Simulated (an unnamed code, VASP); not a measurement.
## ZrS4 in VASP and in the unnamed code

INCAR

```
SYSTEM = ZrS4
PREC = Accurate
ENCUT = 500
EDIFF = 1E-7
ISMEAR = 0
SIGMA = 0.1
LREAL = .False.
LASPH = .True.
NELM = 120
ALGO = Normal
ISIF = 3
LWAVE = .False.
LCHARG = .False.
GGA = PS
IBRION = 2
NSW = 45
EDIFFG = -0.04
ISYM = 0
GGA_COMPAT = .False.
NELMIN = 4
```

Contents of KPOINTS:

```
regular mesh
0
Gamma
  3 3 2
  0 0 0
```

Contents of POSCAR:

```
ZrS4
1.0
    5.1609815192      3.5726625759      0.2974698893
    5.2408317037     -3.6835871979     -0.2240289741
    1.1286493425     -0.6655971019     -9.3653097279
Zr S
3 12
Direct
    0.5164085712      0.7622696669      0.3638051746
    0.0070370353      0.2460325988      0.3612317286
    0.5691487498      0.1460741188      0.6106138256
    0.6842438890      0.1688881769      0.8677212151
    0.4108685214      0.5018149118      0.8154019109
    0.1534559928      0.9568122151      0.1912399226
    0.6331909506      0.4544504170      0.1956715748
    0.2858177781      0.9567662078      0.5551286517
    0.7737271189      0.4370925136      0.5545767732
    0.8082862947      0.9396388080      0.4462386368
    0.2651831578      0.4862951286      0.4576013129
    0.3550937897      0.1540237095      0.1939785455
    0.8488127827      0.6380639337      0.1924299052
    0.5341180272      0.9402062115      0.8568248052
    0.1794733110      0.4666576796      0.6835068767
```

Input for the unnamed code:

```yaml
crystal:
  lattice:
    - [5.1609815192, 3.5726625759, 0.2974698893]
    - [5.2408317037, -3.6835871979, -0.2240289741]
    - [1.1286493425, -0.6655971019, -9.3653097279]
  atoms:
    - { symbol: Zr, position: [0.5164085712, 0.7622696669, 0.3638051746] }
    - { symbol: Zr, position: [0.0070370353, 0.2460325988, 0.3612317286] }
    - { symbol: Zr, position: [0.5691487498, 0.1460741188, 0.6106138256] }
    - { symbol: S, position: [0.684243889, 0.1688881769, 0.8677212151] }
    - { symbol: S, position: [0.4108685214, 0.5018149118, 0.8154019109] }
    - { symbol: S, position: [0.1534559928, 0.9568122151, 0.1912399226] }
    - { symbol: S, position: [0.6331909506, 0.454450417, 0.1956715748] }
    - { symbol: S, position: [0.2858177781, 0.9567662078, 0.5551286517] }
    - { symbol: S, position: [0.7737271189, 0.4370925136, 0.5545767732] }
    - { symbol: S, position: [0.8082862947, 0.939638808, 0.4462386368] }
    - { symbol: S, position: [0.2651831578, 0.4862951286, 0.4576013129] }
    - { symbol: S, position: [0.3550937897, 0.1540237095, 0.1939785455] }
    - { symbol: S, position: [0.8488127827, 0.6380639337, 0.1924299052] }
    - { symbol: S, position: [0.5341180272, 0.9402062115, 0.8568248052] }
    - { symbol: S, position: [0.179473311, 0.4666576796, 0.6835068767] }
  symmetry: { detect: false }
basis:
  ecutwfc: 420
kpoints:
  mp_grid: { grid: [3, 3, 2] }
hamiltonian:
  xc: pbesol
scf:
  occupations: { method: gaussian, width: 0.1 }
  lower_state_search: "off"
output:
  forces: true
  stress: true
  eigenvalues: true
relax:
  adjacent_minimum: "off"
  f_tol: 0.04
  max_steps: 25
  cell: { stress_tol: 0.3 }
```

Alike in both runs: task relaxation of cell and atoms; functional PBEsol; k mesh 3 × 3 × 2; occupations gaussian, width 0.1 eV; no spin polarisation.

```csv
,VASP,unnamed code
version,VASP 6.6.1,unnamed code
potentials or method,"VASP PAW PBE potentials, release 64 (Zr_sv, S), cutoff 500 eV","scalar-relativistic, plane waves, PAW"
valence electrons in the cell,108,108
```

VASP gave:

| Quantity | Value |
| --- | --- |
| gap on the k mesh at the Fermi level, each at its own relaxed structure (eV) | 1.31 |
| relaxed volume (Å³/atom) | 23.51 |
| relaxed cell length with the largest relative difference (Å) | 6.290 |

Question: What did the unnamed code give for the same quantities?

Answer: gap on the k mesh at the Fermi level, each at its own relaxed structure (eV): 1.31; relaxed volume (Å³/atom): 23.50; relaxed cell length with the largest relative difference (Å): 6.301.

VASP's potentials were made for PBE, not for PBEsol.

Cost of the runs:

- unnamed code: 16 s of wall time on 4 threads of an Intel Xeon Platinum 8488C (Sapphire Rapids), started by `dft run input.yaml --threads 4 --pin off --max-ram 9216MiB --backend cpu --events-out ev --progress --plain --runs-dir out`.

Each time is that of a single run on a shared host, so it is rough. The unnamed code's time covers its whole relaxation, of 4 steps. The unnamed code was a development build.
